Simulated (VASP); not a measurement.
# OsBr2 in VASP: settings compared

Aim: see how the results for OsBr2 move with the level of theory and the settings. Levels: PBE, r2SCAN. Tasks: relaxation of cell and atoms.

All numbers are computed with VASP 6.6.1; they aren't measurements. Logs are shortened: lines on timing, memory, paths and dates and some standing lists are left out, and cuts for length are marked.

## Step 1: The cell of the first run

The cell holds a slab with vacuum, 3 atoms: a = 3.495 Å, b = 3.495 Å, c = 18.000 Å, α = 90.00°, β = 90.00°, γ = 120.00°.

## Step 2: Relaxation of cell and atoms, PBE

File INCAR:

```
SYSTEM = OsBr2
ALGO = Normal
DIPOL = 0.5 0.5 0.500
EDIFF = 1E-7
EDIFFG = -0.005
ENCUT = 500
GGA = PE
GGA_COMPAT = .False.
IBRION = 2
IDIPOL = 3
ISIF = 3
ISMEAR = -1
LASPH = .True.
LATTICE_CONSTRAINTS = .TRUE. .TRUE. .FALSE.
LCHARG = .False.
LDIPOL = .True.
LREAL = .False.
LWAVE = .False.
NELM = 120
NELMDL = -8
NELMIN = 4
NSW = 80
PREC = Accurate
SIGMA = 0.02
```

File KPOINTS:

```
k-points
0
Gamma
  12 12 1
  0 0 0
```

File POSCAR:

```
OsBr2
1.0
    3.4945472400      0.0000000000      0.0000000000
   -1.7472736200      3.0263666846      0.0000000000
    0.0000000000      0.0000000000     18.0000000000
Os Br
1 2
Direct
    0.3333333333      0.6666666667      0.5000000000
    0.6666666667      0.3333333333      0.5947777467
    0.6666666667      0.3333333333      0.4052222533
```

Potentials or basis: VASP PAW PBE potentials, release 64 (Os, Br).

Launch:

```sh
> cat potpaw_PBE.64/Os/POTCAR potpaw_PBE.64/Br/POTCAR > POTCAR
> mpirun -np 1 vasp_std > vasp.out
```

OUTCAR:

```text
SYSTEM = OsBr2
   EDIFF = 1E-7
   EDIFFG = -0.005
   ENCUT = 500
   GGA = PE
   IBRION = 2
   ISIF = 3
   ISMEAR = -1
   LASPH = .True.
   LREAL = .False.
   NELM = 120
   NELMDL = -8
   NELMIN = 4
   NSW = 80
   PREC = Accurate

 ion  position               nearest neighbor table
   1  0.333  0.667  0.500-   2 2.64   3 2.64   2 2.64   3 2.64   2 2.64   3 2.64
   2  0.667  0.333  0.595-   1 2.64   1 2.64   1 2.64
   3  0.667  0.333  0.405-   1 2.64   1 2.64   1 2.64

  LATTYP: Found a hexagonal cell.
 ALAT       =     3.4945472400
 C/A-ratio  =     5.1508818636

  Lattice vectors:

 A1 = (   3.4945472400,   0.0000000000,   0.0000000000)
 A2 = (  -1.7472736200,   3.0263666846,   0.0000000000)
 A3 = (   0.0000000000,   0.0000000000,  18.0000000000)

Analysis of symmetry for initial positions (statically):
=====================================================================
 Subroutine PRICEL returns:
 Original cell was already a primitive cell.

 Routine SETGRP: Setting up the symmetry group for a
 hexagonal supercell.

 Subroutine GETGRP returns: Found 12 space group operations
 (whereof 12 operations were pure point group operations)
 out of a pool of 24 trial point group operations.

The static configuration has the point symmetry D_3h.

Analysis of symmetry for dynamics (positions and initial velocities):
=====================================================================
 Subroutine PRICEL returns:
 Original cell was already a primitive cell.

 Routine SETGRP: Setting up the symmetry group for a
 hexagonal supercell.

 Subroutine GETGRP returns: Found 12 space group operations
 (whereof 12 operations were pure point group operations)
 out of a pool of 24 trial point group operations.

The dynamic configuration has the point symmetry D_3h.

 Subroutine INISYM returns: Found 12 space group operations
 (whereof 12 operations are pure point group operations),
 and found     1 'primitive' translations

----------------------------------------------------------------------------------------

                                     Primitive cell

  volume of cell :     190.3641

  direct lattice vectors                    reciprocal lattice vectors
     3.494547240  0.000000000  0.000000000     0.286160104  0.165214613  0.000000000
    -1.747273620  3.026366685  0.000000000     0.000000000  0.330429226  0.000000000
     0.000000000  0.000000000 18.000000000     0.000000000  0.000000000  0.055555556

  length of vectors
     3.494547240  3.494547240 18.000000000     0.330429226  0.330429226  0.055555556

  position of ions in fractional coordinates (direct lattice)
     0.333333333  0.666666667  0.500000000
     0.666666667  0.333333333  0.594777747
     0.666666667  0.333333333  0.405222253

  ion indices of the primitive-cell ions
   primitive index   ion index
                 1           1
                 2           2
                 3           3

----------------------------------------------------------------------------------------

 KPOINTS: k-points

Automatic generation of k-mesh.
 Grid dimensions read from file:
 generate k-points for:   12   12    1

 Generating k-lattice:

  Cartesian coordinates                     Fractional coordinates (reciprocal lattice)
     0.023846675  0.013767884  0.000000000     0.083333333  0.000000000  0.000000000
     0.000000000  0.027535769  0.000000000     0.000000000  0.083333333  0.000000000
     0.000000000  0.000000000  0.055555556     0.000000000  0.000000000  1.000000000

  Length of vectors
     0.027535769  0.027535769  0.055555556

  Shift w.r.t. Gamma in fractional coordinates (k-lattice)
     0.000000000  0.000000000  0.000000000

 Subroutine IBZKPT returns following result:
 ===========================================

 Found     19 irreducible k-points:

 Following reciprocal coordinates:
            Coordinates               Weight
  0.000000  0.000000  0.000000      1.000000
  0.083333  0.000000  0.000000      6.000000
  0.166667  0.000000  0.000000      6.000000
  0.250000 -0.000000  0.000000      6.000000
  0.333333 -0.000000  0.000000      6.000000
  0.416667  0.000000  0.000000      6.000000
[... 11 lines left out ...]
  0.333333  0.250000  0.000000     12.000000
  0.333333  0.333333  0.000000      2.000000
   k-points           NKPTS =     19   k-points in BZ     NKDIM =     19   number of bands    NBANDS=     15
   number of dos      NEDOS =    301   number of ions     NIONS =      3
   total plane-waves  NPLWV = 109760
   dimension x,y,z NGX =    28 NGY =   28 NGZ =  140
   dimension x,y,z NGXF=    56 NGYF=   56 NGZF=  280
   ions per type =               1   2
   NGX,Y,Z   is equivalent  to a cutoff of  13.32, 13.32, 12.93 a.u.
   NGXF,Y,Z  is equivalent  to a cutoff of  26.64, 26.64, 25.86 a.u.
 SYSTEM =  OsBr2
   PREC   = accura    normal or accurate (medium, high low for compatibility)
   ISTART =      0    job   : 0-new  1-cont  2-samecut
   ICHARG =      2    charge: 1-file 2-atom 10-const
   ISPIN  =      1    spin polarized calculation?
   LNONCOLLINEAR =      F non collinear calculations
   LSORBIT =      F    spin-orbit coupling
   LASPH  =      T    aspherical Exc in radial PAW
   ENCUT  =  500.0 eV  36.75 Ry    6.06 a.u.   6.37  6.37 32.82*2*pi/ulx,y,z
   NELM   =    120;   NELMIN=  4; NELMDL= -8     # of ELM steps
   EDIFF  = 0.1E-06   stopping-criterion for ELM
   LREAL  =      F    real-space projection
   EDIFFG = -.5E-02   stopping-criterion for IOM
   NSW    =     80    number of steps for IOM
   IBRION =      2    ionic relax: 0-MD 1-quasi-New 2-CG
   NFREE  =      1    steps in history (QN), initial steepest desc. (CG)
   ISIF   =      3    stress and relaxation
   ISYM   =      2    0-nonsym 1-usesym 2-fastsym
   POTIM  = 0.5000    time-step for ionic-motion
   TEBEG  =    0.0;   TEEND  =   0.0 temperature during run
   PSTRESS=    0.0 pullay stress
   NELECT =      22.0000    total number of electrons
   NUPDOWN=      -1.0000    fix difference up-down
   EMIN   =  10.00;   EMAX   =-10.00  energy-range for DOS
   EFERMI =   0.00;   METHOD = LEGACY
   ISMEAR =    -1;   SIGMA  =   0.02  broadening in eV -4-tet -1-fermi 0-gaus
   EFERMI_NEDOS =   21; number of points for ismear=-14 and -15
   IALGO  =     38    algorithm
   IMIX   =      4    mixing-type and parameters
     AMIX     =   0.40;   BMIX     =  1.00
     AMIX_MAG =   1.60;   BMIX_MAG =  1.00
  volume/ion in A,a.u.               =      63.45       428.21
  Fermi-wavevector in a.u.,A,eV,Ry     =   0.797421  1.506906  8.651665  0.635879
  Thomas-Fermi vector in A             =   1.904134
   LORBIT       =      0    0 simple, 1 ext, 2 COOP (PROOUT), +10 PAW based schemes
   GGA     = PE    functional components
   LHFCALC =     F    Hartree Fock is set to
   AEXX    =    0.0000 exact exchange contribution
   IVDW    =     0    specifies the selected vdW correction
   LEPSILON=     F    determine dielectric tensor
   LRPA    =     F    only Hartree local field effects (RPA)
 conjugate gradient relaxation of ions
 non-spin polarized calculation
  energy-cutoff  :      500.00
  volume of cell :      190.36
 maximum number of plane-waves:      4881
 NGX is ok and might be reduce to    28
   NGX = 13   NGY = 13   NGZ = 65

--------------------------------------- Ionic step        1  -------------------------------------------

 number of electron      21.9999996 magnetization

 Free energy of the ion-electron system (eV)
  ---------------------------------------------------
  ext. energy  EPLUGINS =         0.00000000
  ---------------------------------------------------
  free energy    TOTEN  =       -11.51530865 eV

  energy without entropy =      -11.50803233  energy(sigma->0) =      -11.51167049

------------------------ aborting loop because EDIFF is reached ----------------------------------------

  FORCE on cell =-STRESS in cart. coord.  units (eV):
  Direction    XX          YY          ZZ          XY          YZ          ZX
  --------------------------------------------------------------------------------------
  -------------------------------------------------------------------------------------
  Total        0.0062953      0.0062953     -0.7113196      0.0000000     -0.0000000      0.0000000
  in kB        0.0529840      0.0529840     -5.9867397      0.0000000     -0.0000000      0.0000000
  external PRESSURE =      -1.9602572 kB  Pullay stress =       0.0000000 kB
[... 92 lines left out ...]
  FREE ENERGIE OF THE ION-ELECTRON SYSTEM (eV)
  ---------------------------------------------------
  free  energy   TOTEN  =       -11.5213214719 eV

  energy  without entropy=      -11.5142813962  energy(sigma->0) =      -11.51780143

[... ionic steps 4 to 10 ...]

--------------------------------------- Ionic step       11  -------------------------------------------

 number of electron      21.9999998 magnetization

 dipolmoment           0.000000      0.000000     -0.000000 electrons x Angstroem

------------------------ aborting loop because EDIFF is reached ----------------------------------------

  FORCE on cell =-STRESS in cart. coord.  units (eV):
  Direction    XX          YY          ZZ          XY          YZ          ZX
  --------------------------------------------------------------------------------------
  -------------------------------------------------------------------------------------
  Total       -0.0344351     -0.0344351     -0.0281691      0.0000000      0.0000000      0.0000000
  in kB       -0.2789428     -0.2789428     -0.2281847      0.0000000      0.0000000      0.0000000
  external PRESSURE =      -0.2620234 kB  Pullay stress =       0.0000000 kB
[... 59 lines left out ...]
  energy  without entropy=      -11.5239807145  energy(sigma->0) =      -11.52740926

--------------------------------------- Ionic step       13  -------------------------------------------

 number of electron      21.9999998 magnetization

 dipolmoment           0.000000      0.000000      0.000000 electrons x Angstroem

 Free energy of the ion-electron system (eV)
  ---------------------------------------------------
  ext. energy  EPLUGINS =         0.00000000
  ---------------------------------------------------
  free energy    TOTEN  =       -11.53085489 eV

  energy without entropy =      -11.52402357  energy(sigma->0) =      -11.52743923

 E-fermi :  -1.0342     XC(G=0):  -4.0991

 val. band max:       -1.0483734456   @ k =   0.0833   0.0000   0.0000
 cond. band min:      -1.0305326716   @ k =   0.2500   0.0833   0.0000
 fundamental gap:      0.0178407741
 Fermi energy:        -1.0341994956

 k-point     1 :       0.0000    0.0000    0.0000
  band No.  band energies     occupation
      1     -18.5344      2.00000
      2     -17.8497      2.00000
      3      -8.2943      2.00000
      4      -5.4915      2.00000
      5      -5.4915      2.00000
      6      -5.1048      2.00000
      7      -4.9750      2.00000
      8      -4.9750      2.00000
      9      -2.7953      2.00000
     10      -1.2587      1.99997
     11      -1.2587      1.99997
     12      -1.0068      0.40543
     13      -1.0068      0.40542
     14       0.4757      0.00000
     15       2.5745      0.00000
[... 309 lines left out ...]
      1     -17.6209      2.00000
      2     -17.3505      2.00000
      3      -7.7488      2.00000
      4      -7.5260      2.00000
      5      -6.8840      2.00000
      6      -6.8083      2.00000
      7      -6.2622      2.00000
      8      -5.4240      2.00000
      9      -2.5777      2.00000
     10      -1.9368      2.00000
     11      -0.4310      0.00000
     12      -0.3627      0.00000
     13      -0.1058      0.00000
     14       2.5488      0.00000
     15       3.5962      0.00000

------------------------ aborting loop because EDIFF is reached ----------------------------------------

 vacuum level on the upper side and lower side of the slab       (xc-potential included)        -0.012        -0.012

  FORCE on cell =-STRESS in cart. coord.  units (eV):
  Direction    XX          YY          ZZ          XY          YZ          ZX
  --------------------------------------------------------------------------------------
  -------------------------------------------------------------------------------------
  Total       -0.0121490     -0.0121490     -0.0147087      0.0000000     -0.0000000      0.0000000
  in kB       -0.0984912     -0.0984912     -0.1192433      0.0000000     -0.0000000      0.0000000
  external PRESSURE =      -0.1054086 kB  Pullay stress =       0.0000000 kB

 VOLUME and BASIS-vectors are now :
 -----------------------------------------------------------------------------
  energy-cutoff  :      500.00
  volume of cell :      197.63
      direct lattice vectors                 reciprocal lattice vectors
     3.560609329  0.000000000  0.000000000     0.280850806  0.162149288  0.000000000
    -1.780304665  3.083578132  0.000000000     0.000000000  0.324298577  0.000000000
     0.000000000  0.000000000 18.000000000     0.000000000  0.000000000  0.055555556
[... 9 lines left out ...]
  FREE ENERGIE OF THE ION-ELECTRON SYSTEM (eV)
  ---------------------------------------------------
  free  energy   TOTEN  =       -11.5308548899 eV

  energy  without entropy=      -11.5240235731  energy(sigma->0) =      -11.52743923

 reached required accuracy - stopping structural energy minimisation

 vacuum level on the upper side and lower side of the slab         3.120         3.120
```

Wall time 5.2 min (1 thread of Intel Xeon 6975P-C (Granite Rapids), shared host); peak memory 0.36 GiB.

What came out:

- Free energy: -11.5309 eV
- Relaxed cell: a = 3.561 Å, b = 3.561 Å, c = 18.000 Å, α = 90.00°, β = 90.00°, γ = 120.00°
- Space group after relaxing (to 0.1 Å): P-6m2 (No. 187)
- Energy gained by relaxing: 5.2 meV/atom
- Ionic steps: 13
- Band gap on the k mesh: zero (bands 11 and 12 overlap by 0.71 eV)

Step by step:
```
step  energy change (eV)  largest force (eV/Å)  pressure (GPa)  volume (Å³)
   1              0.0000                0.2038           -0.20       190.36
   2             -0.0034                0.1351           -0.03       190.40
   3             -0.0060                0.0104            0.25       190.47
   4             -0.0079                0.0137            0.21       191.25
   5             -0.0124                0.0247            0.10       193.60
   6             -0.0152                0.0357           -0.12       198.34
   7             -0.0154                0.0373           -0.08       197.36
   8             -0.0154                0.0371           -0.08       197.51
   9             -0.0154                0.0369           -0.08       197.65
  10             -0.0155                0.0098           -0.04       197.76
  11             -0.0155                0.0036           -0.03       197.79
  12             -0.0155                0.0021           -0.02       197.79
  13             -0.0155                0.0001           -0.01       197.63
```

Final structure:
```
CELL_PARAMETERS angstrom
3.56061 0.00000 0.00000
-1.78030 3.08358 0.00000
0.00000 0.00000 18.00000
ATOMIC_POSITIONS crystal
Os 0.33333 0.66667 0.50000
Br 0.66667 0.33333 0.59067
Br 0.66667 0.33333 0.40933
```

Caveat: spin-orbit coupling is left out, which moves the levels of the heavy elements.

## Step 3: Relaxation of cell and atoms, r2SCAN

This run uses another cell than the first one.

File POSCAR:

```
OsBr2
1.0
    3.5547391013      0.0000000000      0.0000000000
   -1.7773695507      3.0784943656      0.0000000000
    0.0000000000      0.0000000000     30.6239977624
Os Br
1 2
Direct
    0.3333333333      0.6666666667      0.2938871688
    0.6666666667      0.3333333333      0.3472295678
    0.6666666667      0.3333333333      0.2405447698
```

File INCAR.step1:

```
ALGO = Normal
DIPOL = 0.5 0.5 0.294
EDIFF = 1E-5
EDIFFG = -0.005
ENCUT = 550
GGA = PE
GGA_COMPAT = False
IBRION = 2
IDIPOL = 3
ISIF = 3
ISMEAR = -1
LASPH = True
LATTICE_CONSTRAINTS = .TRUE. .TRUE. .FALSE.
LCHARG = False
LDIPOL = True
LREAL = False
LWAVE = True
NELM = 120
NELMDL = -8
NELMIN = 4
NSW = 100
PREC = Accurate
SIGMA = 0.02
```

File INCAR.step2:

```
ALGO = Normal
DIPOL = 0.5 0.5 0.294
EDIFF = 1E-7
EDIFFG = -0.005
ENCUT = 550
GGA_COMPAT = False
IBRION = 2
IDIPOL = 3
ISIF = 3
ISMEAR = -1
ISTART = 1
LASPH = True
LATTICE_CONSTRAINTS = .TRUE. .TRUE. .FALSE.
LCHARG = False
LDIPOL = True
LMIXTAU = True
LREAL = False
LWAVE = False
METAGGA = R2SCAN
NELM = 120
NELMIN = 4
NSW = 80
PREC = Accurate
SIGMA = 0.02
```

File KPOINTS:

```
k-points
0
Gamma
  12 12 1
```

Potentials or basis: VASP PAW PBE potentials, release 64 (Os, Br).

Launch:

```sh
> cat potpaw_PBE.64/Os/POTCAR potpaw_PBE.64/Br/POTCAR > POTCAR
> cp INCAR.step1 INCAR
> mpirun -np 1 vasp_std > vasp.out
> cp INCAR.step2 INCAR
> mpirun -np 1 vasp_std > vasp.out
```

It took 39 min on 1 thread of Intel Xeon 6975P-C (Granite Rapids), shared host; peak memory 0.64 GiB.

Results (log left out):

```
Free energy                           : -76.6321 eV
Relaxed cell                          : a = 3.545 Å, b = 3.545 Å, c = 30.624 Å, α = 90.00°, β = 90.00°, γ = 120.00°
Space group after relaxing (to 0.1 Å) : P-6m2 (No. 187)
Energy gained by relaxing             : 0.4 meV/atom
Ionic steps                           : 6
Band gap on the k mesh                : zero (bands 11 and 12 overlap by 0.82 eV)
```

The path:
| step | energy change (eV) | largest force (eV/Å) | pressure (GPa) | volume (Å³) |
| --- | --- | --- | --- | --- |
| 1 | 0.0000 | 0.0857 | -0.14 | 335.13 |
| 2 | -0.0009 | 0.0284 | 0.06 | 332.03 |
| 3 | -0.0012 | 0.0092 | 0.00 | 333.03 |
| 4 | -0.0012 | 0.0108 | -0.01 | 333.07 |
| 5 | -0.0012 | 0.0084 | -0.01 | 333.15 |
| 6 | -0.0012 | 0.0013 | 0.00 | 333.38 |

Final structure:
```
Os Br
1.0
     3.54547    0.00000    0.00000
    -1.77274    3.07047    0.00000
     0.00000    0.00000   30.62400
Os Br
1 2
Cartesian
  0.0000 2.0470 9.0000
  1.7727 1.0235 10.6290
  1.7727 1.0235 7.3710
```

Levels at points of the mesh, in eV from the Fermi level:
| k point | band 9 | band 10 | band 11 | band 12 | band 13 | band 14 |
| --- | --- | --- | --- | --- | --- | --- |
| (0.00, 0.00, 0.00) | -2.10 | -0.16 | -0.16 | -0.04 | -0.04 | 1.94 |
| (0.50, 0.00, 0.00) | -2.37 | -0.27 | -0.21 | 0.87 | 1.05 | 2.72 |

Caveat: the PAW data sets were made with another functional, which shifts forces and pressure a little; spin-orbit coupling is left out, which moves the levels of the heavy elements.

The gap in the log of VASP goes by the Fermi energy; the results here count the filled bands.